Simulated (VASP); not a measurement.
# Al16N16O (a cell with a defect) in VASP: a series of runs

Aim: see how the results for Al16N16O (a cell with a defect) move with the level of theory and the settings. Levels: PBE, LDA. Tasks: single point.

Everything below comes from runs of VASP 6.6.1. Logs are shortened: lines on timing, memory, paths and dates and some standing lists are left out, and cuts for length are marked.

### Step 1. The cell of the first run

The cell holds a defect, 33 atoms: a = 6.260 Å, b = 6.260 Å, c = 10.035 Å, α = 90.00°, β = 90.00°, γ = 120.00°.

### Step 2. Single point, PBE

File INCAR:

```
  ALGO = Normal
  EDIFF = 1E-6
  ENCUT = 520
  GGA = PE
  GGA_COMPAT = F
  ISIF = 2
  ISMEAR = -1
  LASPH = T
  LCHARG = F
  LREAL = Auto
  LWAVE = F
  NBANDS = 89
  NELECT = 136.0
  NELM = 120
  PREC = Accurate
  SIGMA = 0.01
```

File KPOINTS:

```
Automatic mesh
0
Gamma
  1 1 1
  0.25 0.25 0.25
```

File POSCAR:

```
Al16N16O
1.0
    6.2595139092      0.0000000618      0.0000000000
   -3.1297570081      5.4208980298      0.0000000000
    0.0000000000      0.0000000000     10.0348065900
Al N O
16 16 1
Direct
    0.3106478986      0.1558013665      0.2558051852
    0.1615447331      0.3228369476      0.4963140776
    0.3329583044      0.1659621927      0.7505099688
    0.1681162336      0.3381376430      0.9965445412
    0.3331389637      0.6667375075      0.2441986755
    0.1641828979      0.8356021828      0.4979546039
    0.3336823143      0.6657725536      0.7443965005
    0.1683738640      0.8318454416      0.9970823238
    0.8442210058      0.1556392644      0.2549155047
    0.6667134629      0.3333655041      0.5144666611
    0.8334590811      0.1658656341      0.7505204292
    0.6661840310      0.3338650682      1.0084115940
    0.8445962364      0.6901230458      0.2559552372
    0.6754945898      0.8373453956      0.4965918976
    0.8339953152      0.6668937948      0.7505969569
    0.6617489354      0.8316138652      0.9966183201
    0.3520471174      0.1760857640      0.4570504567
    0.1784050417      0.3526258054      0.1775432886
    0.3320817797      0.1684858789      0.9387822237
    0.1669398477      0.3303729383      0.6900317672
    0.3324140023      0.6663729540      0.4392826615
    0.1758645241      0.8237528993      0.1792187603
    0.3316086661      0.6683228918      0.9295718597
    0.1680637839      0.8318897236      0.6909161953
    0.8224216547      0.1766372335      0.4550612973
    0.6681073176      0.3322971959      0.1963558899
    0.8310715436      0.1683507805      0.9383240087
    0.6679229586      0.3320009485      0.7017205673
    0.8233905279      0.6480975846      0.4567355252
    0.6475595508      0.8220960734      0.1777340202
    0.8317161170      0.6678986029      0.9387775038
    0.6689921917      0.8321021002      0.6900237112
   -0.0006787972      0.0017604669      0.3213651211
```

Potentials or basis: VASP PAW PBE potentials, release 64 (Al, N, O).

Launch:

```bash
> cat potpaw_PBE.64/Al/POTCAR potpaw_PBE.64/N/POTCAR potpaw_PBE.64/O/POTCAR > POTCAR
> mpirun -np 1 vasp_std > vasp.out
```

OUTCAR:

```text
EDIFF = 1E-6
   ENCUT = 520
   GGA = PE
   ISIF = 2
   ISMEAR = -1
   LASPH = T
   LREAL = Auto
   NELECT = 136.0
   NELM = 120
   PREC = Accurate

 ion  position               nearest neighbor table
   1  0.311  0.156  0.256-  33 1.81  18 1.96  22 1.97  26 2.03  17 2.03  13 2.92   9 2.92   2 2.96
                             6 2.99   5 3.13   5 3.14   8 3.14  12 3.14   4 3.14  10 3.23   9 3.34
   2  0.162  0.323  0.496-  17 1.88  25 1.89  20 1.94  21 1.95  33 2.47   1 2.96   9 2.97  14 3.04
                             6 3.06   7 3.11  11 3.11   3 3.11  10 3.13  10 3.14   5 3.14   6 3.20
   3  0.333  0.166  0.751-  28 1.88  19 1.89  20 1.89  24 1.91  10 2.98   8 3.07   4 3.07   6 3.10
                             2 3.11  15 3.12  11 3.13   7 3.13  11 3.13   7 3.13  15 3.14  12 3.16
   4  0.168  0.338  0.997-  18 1.82  19 1.90  23 1.91  27 1.92   5 3.06  11 3.06   3 3.07  16 3.09
                             8 3.09   7 3.09  12 3.13  12 3.13   9 3.13   1 3.14   8 3.17  16 3.17
   5  0.333  0.667  0.244-  22 1.82  18 1.83  30 1.83  21 1.96  16 3.06   8 3.06   4 3.06   1 3.13
                            13 3.13   9 3.13   9 3.13  13 3.14   1 3.14   6 3.14  14 3.14   2 3.14
   6  0.164  0.836  0.498-  17 1.89  29 1.90  21 1.92  24 1.94  33 2.52  13 2.98   1 2.99   2 3.06
                            14 3.06   7 3.08   3 3.10  15 3.10  10 3.13  10 3.14   5 3.14  14 3.20
   7  0.334  0.666  0.744-  23 1.86  24 1.88  32 1.90  20 1.90   6 3.08   4 3.09  16 3.09  14 3.10
                             2 3.11   8 3.11   3 3.13  15 3.13  11 3.13  11 3.13  15 3.13   3 3.13
   8  0.168  0.832  0.997-  22 1.83  23 1.90  19 1.92  31 1.92   5 3.06   3 3.07  15 3.07  16 3.09
                             4 3.09   7 3.11  12 3.13  12 3.13   1 3.14  13 3.14   4 3.17  16 3.17
   9  0.844  0.156  0.255-  33 1.80  30 1.98  18 1.98  26 2.00  25 2.02  13 2.92   1 2.92   2 2.97
[... 16 lines left out ...]
  18  0.178  0.353  0.178-   4 1.82   5 1.83   1 1.96   9 1.98
  19  0.332  0.168  0.939-   3 1.89   4 1.90   8 1.92  12 1.94
  20  0.167  0.330  0.690-   3 1.89   7 1.90  11 1.91   2 1.94
  21  0.332  0.666  0.439-   6 1.92  14 1.95   2 1.95   5 1.96
  22  0.176  0.824  0.179-   5 1.82   8 1.83  13 1.96   1 1.97
[... 8 lines left out ...]
  31  0.832  0.668  0.939-  15 1.89  16 1.90   8 1.92  12 1.94
  32  0.669  0.832  0.690-  15 1.89   7 1.90  11 1.91  14 1.94
  33  0.999  0.002  0.321-   9 1.80   1 1.81  13 1.81   2 2.47  14 2.48   6 2.52

  LATTYP: Found a hexagonal cell.
 ALAT       =     6.2595139092
 C/A-ratio  =     1.6031287310

  Lattice vectors:

 A1 = (   6.2595139092,   0.0000000618,   0.0000000000)
 A2 = (  -3.1297570081,   5.4208980298,   0.0000000000)
 A3 = (   0.0000000000,   0.0000000000,  10.0348065900)

Analysis of symmetry for initial positions (statically):
=====================================================================
 Subroutine PRICEL returns:
 Original cell was already a primitive cell.

 Routine SETGRP: Setting up the symmetry group for a
 hexagonal supercell.

 Subroutine GETGRP returns: Found  1 space group operations
 (whereof  1 operations were pure point group operations)
 out of a pool of 24 trial point group operations.

The static configuration has the point symmetry C_1 .

Analysis of symmetry for dynamics (positions and initial velocities):
=====================================================================
 Subroutine PRICEL returns:
 Original cell was already a primitive cell.

 Routine SETGRP: Setting up the symmetry group for a
 hexagonal supercell.

 Subroutine GETGRP returns: Found  1 space group operations
 (whereof  1 operations were pure point group operations)
 out of a pool of 24 trial point group operations.

The dynamic configuration has the point symmetry C_1 .

 Subroutine INISYM returns: Found  1 space group operations
 (whereof  1 operations are pure point group operations),
 and found     1 'primitive' translations

----------------------------------------------------------------------------------------

                                     Primitive cell

  volume of cell :     340.5029

  direct lattice vectors                    reciprocal lattice vectors
     6.259513909  0.000000062  0.000000000     0.159756813  0.092235641  0.000000000
    -3.129757008  5.420898030  0.000000000    -0.000000002  0.184471279  0.000000000
     0.000000000  0.000000000 10.034806590     0.000000000  0.000000000  0.099653141

  length of vectors
     6.259513909  6.259513909 10.034806590     0.184471279  0.184471279  0.099653141

  position of ions in fractional coordinates (direct lattice)
     0.310647899  0.155801367  0.255805185
     0.161544733  0.322836948  0.496314078
     0.332958304  0.165962193  0.750509969
     0.168116234  0.338137643  0.996544541
     0.333138964  0.666737508  0.244198676
     0.164182898  0.835602183  0.497954604
[... 25 lines left out ...]
     0.668992192  0.832102100  0.690023711
     0.999321203  0.001760467  0.321365121

  ion indices of the primitive-cell ions
   primitive index   ion index
                 1           1
                 2           2
                 3           3
                 4           4
                 5           5
                 6           6
[... 25 lines left out ...]
                32          32
                33          33

----------------------------------------------------------------------------------------

 KPOINTS: Automatic mesh

Automatic generation of k-mesh.
 Grid dimensions read from file:
 generate k-points for:    1    1    1

 Generating k-lattice:

  Cartesian coordinates                     Fractional coordinates (reciprocal lattice)
     0.159756813  0.092235641  0.000000000     1.000000000 -0.000000000  0.000000000
    -0.000000002  0.184471279  0.000000000     0.000000000  1.000000000  0.000000000
     0.000000000  0.000000000  0.099653141     0.000000000  0.000000000  1.000000000

  Length of vectors
     0.184471279  0.184471279  0.099653141

  Shift w.r.t. Gamma in fractional coordinates (k-lattice)
     0.250000000  0.250000000  0.250000000

 Subroutine IBZKPT returns following result:
 ===========================================

 Found      6 irreducible k-points:

 Following reciprocal coordinates:
            Coordinates               Weight
  0.250000  0.250000  0.250000      2.000000
 -0.250000  0.500000  0.250000      2.000000
  0.500000  0.250000  0.250000      2.000000
 -0.250000 -0.250000  0.250000      2.000000
  0.250000  0.500000  0.250000      2.000000
  0.500000 -0.250000  0.250000      2.000000
   k-points           NKPTS =      6   k-points in BZ     NKDIM =      6   number of bands    NBANDS=     89
   number of dos      NEDOS =    301   number of ions     NIONS =     33
   total plane-waves  NPLWV = 184320
   dimension x,y,z NGX =    48 NGY =   48 NGZ =   80
   dimension x,y,z NGXF=    96 NGYF=   96 NGZF=  160
   ions per type =              16  16   1
   NGX,Y,Z   is equivalent  to a cutoff of  12.75, 12.75, 13.25 a.u.
   NGXF,Y,Z  is equivalent  to a cutoff of  25.50, 25.50, 26.51 a.u.
 SYSTEM =  unknown system
   PREC   = accura    normal or accurate (medium, high low for compatibility)
   ISTART =      0    job   : 0-new  1-cont  2-samecut
   ICHARG =      2    charge: 1-file 2-atom 10-const
   ISPIN  =      1    spin polarized calculation?
   LNONCOLLINEAR =      F non collinear calculations
   LSORBIT =      F    spin-orbit coupling
   LASPH  =      T    aspherical Exc in radial PAW
   ENCUT  =  520.0 eV  38.22 Ry    6.18 a.u.  11.64 11.64 18.66*2*pi/ulx,y,z
   NELM   =    120;   NELMIN=  2; NELMDL= -5     # of ELM steps
   EDIFF  = 0.1E-05   stopping-criterion for ELM
   LREAL  =      T    real-space projection
   EDIFFG = 0.1E-04   stopping-criterion for IOM
   NSW    =      0    number of steps for IOM
[... 5 lines left out ...]
   TEBEG  =    0.0;   TEEND  =   0.0 temperature during run
   PSTRESS=    0.0 pullay stress
   NELECT =     136.0000    total number of electrons
   NUPDOWN=      -1.0000    fix difference up-down
   EMIN   =  10.00;   EMAX   =-10.00  energy-range for DOS
   EFERMI =   0.00;   METHOD = LEGACY
   ISMEAR =    -1;   SIGMA  =   0.01  broadening in eV -4-tet -1-fermi 0-gaus
   EFERMI_NEDOS =   21; number of points for ismear=-14 and -15
   IALGO  =     38    algorithm
   IMIX   =      4    mixing-type and parameters
     AMIX     =   0.40;   BMIX     =  1.00
     AMIX_MAG =   1.60;   BMIX_MAG =  1.00
  volume/ion in A,a.u.               =      10.32        69.63
  Fermi-wavevector in a.u.,A,eV,Ry     =   1.205630  2.278311 19.776675  1.453545
  Thomas-Fermi vector in A             =   2.341321
   LORBIT       =      0    0 simple, 1 ext, 2 COOP (PROOUT), +10 PAW based schemes
   GGA     = PE    functional components
   LHFCALC =     F    Hartree Fock is set to
   AEXX    =    0.0000 exact exchange contribution
   IVDW    =     0    specifies the selected vdW correction
   LEPSILON=     F    determine dielectric tensor
   LRPA    =     F    only Hartree local field effects (RPA)
 non-spin polarized calculation
  energy-cutoff  :      520.00
  volume of cell :      340.50
 maximum number of plane-waves:      9148
 NGX is ok and might be reduce to    48

 number of electron     135.9999991 magnetization

 Free energy of the ion-electron system (eV)
  ---------------------------------------------------
  ext. energy  EPLUGINS =         0.00000000
  ---------------------------------------------------
  free energy    TOTEN  =      -228.10835720 eV

  energy without entropy =     -228.10835720  energy(sigma->0) =     -228.10835720

 E-fermi :   7.7921     XC(G=0): -11.0374

 val. band max:        7.4731315739   @ k =  -0.2500  -0.2500   0.2500
 cond. band min:      11.4839809070   @ k =   0.2500   0.5000   0.2500
 fundamental gap:      4.0108493331
 Fermi energy:         7.7921030847

 k-point     1 :       0.2500    0.2500    0.2500
  band No.  band energies     occupation
      1     -10.9282      2.00000
      2      -8.6057      2.00000
      3      -8.0336      2.00000
      4      -7.9888      2.00000
      5      -7.8625      2.00000
      6      -7.4603      2.00000
[... 487 lines left out ...]
     79      13.1363      0.00000
     80      13.3428      0.00000
 [bands above 80 left out]

------------------------ aborting loop because EDIFF is reached ----------------------------------------

  FORCE on cell =-STRESS in cart. coord.  units (eV):
  Direction    XX          YY          ZZ          XY          YZ          ZX
  --------------------------------------------------------------------------------------
  -------------------------------------------------------------------------------------
  Total       29.1000124     26.8888439     42.0127431     -1.7922287     -0.0504676     -0.0433095
  in kB      136.9250475    126.5207789    197.6836563     -8.4330205     -0.2374666     -0.2037851
  external PRESSURE =     153.7098276 kB  Pullay stress =       0.0000000 kB

 VOLUME and BASIS-vectors are now :
 -----------------------------------------------------------------------------
  energy-cutoff  :      520.00
  volume of cell :      340.50
      direct lattice vectors                 reciprocal lattice vectors
     6.259513909  0.000000062  0.000000000     0.159756813  0.092235641  0.000000000
    -3.129757008  5.420898030  0.000000000    -0.000000002  0.184471279  0.000000000
     0.000000000  0.000000000 10.034806590     0.000000000  0.000000000  0.099653141

 POSITION                                       TOTAL-FORCE (eV/Angst)
 -----------------------------------------------------------------------------------
      1.45688      0.84458      2.56696         0.062463     -0.042669      0.011190
      0.00079      1.75007      4.98042        -0.114645      0.092106      0.007496
      1.56474      0.89966      7.53122         0.117060     -0.057836      0.005570
     -0.00596      1.83301     10.00013        -0.093184      0.063379     -0.043024
     -0.00144      3.61432      2.45049         0.069239     -0.041735      0.017395
     -1.58753      4.52971      4.99688        -0.172152      0.085503     -0.046320
[... 25 lines left out ...]
      1.58329      4.51074      6.92425        -0.198278      0.113777      0.041570
      6.24976      0.00954      3.22484         0.098710     -0.056844      0.018179
 -----------------------------------------------------------------------------------
    total drift:                                0.002166      0.000218     -0.001985

  FREE ENERGIE OF THE ION-ELECTRON SYSTEM (eV)
  ---------------------------------------------------
  free  energy   TOTEN  =      -228.1083572030 eV

  energy  without entropy=     -228.1083572030  energy(sigma->0) =     -228.10835720
```

Wall time 7.6 min (1 thread of Intel Xeon 8481C, shared host); peak memory 0.49 GiB.

What came out:

```
Free energy   : -228.1084 eV
Largest force : 0.237 eV/Å
```

Forces on the atoms (eV/Å):
```
Al   0.062 -0.043  0.011
Al  -0.115  0.092  0.007
Al   0.117 -0.058  0.006
Al  -0.093  0.063 -0.043
Al   0.069 -0.042  0.017
Al  -0.172  0.086 -0.046
Al   0.131 -0.083  0.004
Al  -0.114  0.060  0.059
Al   0.020  0.009 -0.021
Al  -0.058  0.037  0.000
Al   0.127 -0.076 -0.030
Al  -0.104  0.059 -0.014
Al   0.063 -0.049  0.005
Al  -0.127  0.070 -0.002
Al   0.117 -0.081  0.004
Al  -0.101  0.045 -0.034
N    0.104 -0.126 -0.085
N   -0.131  0.003  0.098
N    0.181 -0.107 -0.033
N   -0.165  0.118  0.029
N    0.174 -0.095 -0.005
N   -0.024  0.038 -0.168
N    0.162 -0.094  0.002
N   -0.206  0.106 -0.053
N    0.055 -0.043  0.154
N   -0.148  0.079  0.005
N    0.174 -0.083  0.077
N   -0.179  0.104 -0.009
N    0.181 -0.037 -0.061
N   -0.067  0.090  0.088
N    0.165 -0.099 -0.021
N   -0.198  0.114  0.042
O    0.099 -0.057  0.018
```

Levels at points of the mesh, in eV from the Fermi level:
```tsv
k point	band 64	band 65	band 66	band 67	band 68	band 69	band 70	band 71	band 72	band 73
(0.25, 0.25, 0.25)	-2.04	-1.87	-1.14	-0.93	-0.32	3.72	4.19	4.37	4.40	4.53
```

Caveat: the k points lie up to 0.58 Å⁻¹ apart; the cell carries a net charge on a neutralising background, which shifts energy and pressure; the cell is charged against a uniform background, so pressure and absolute levels hang on convention.

[end of part 1 of 2]
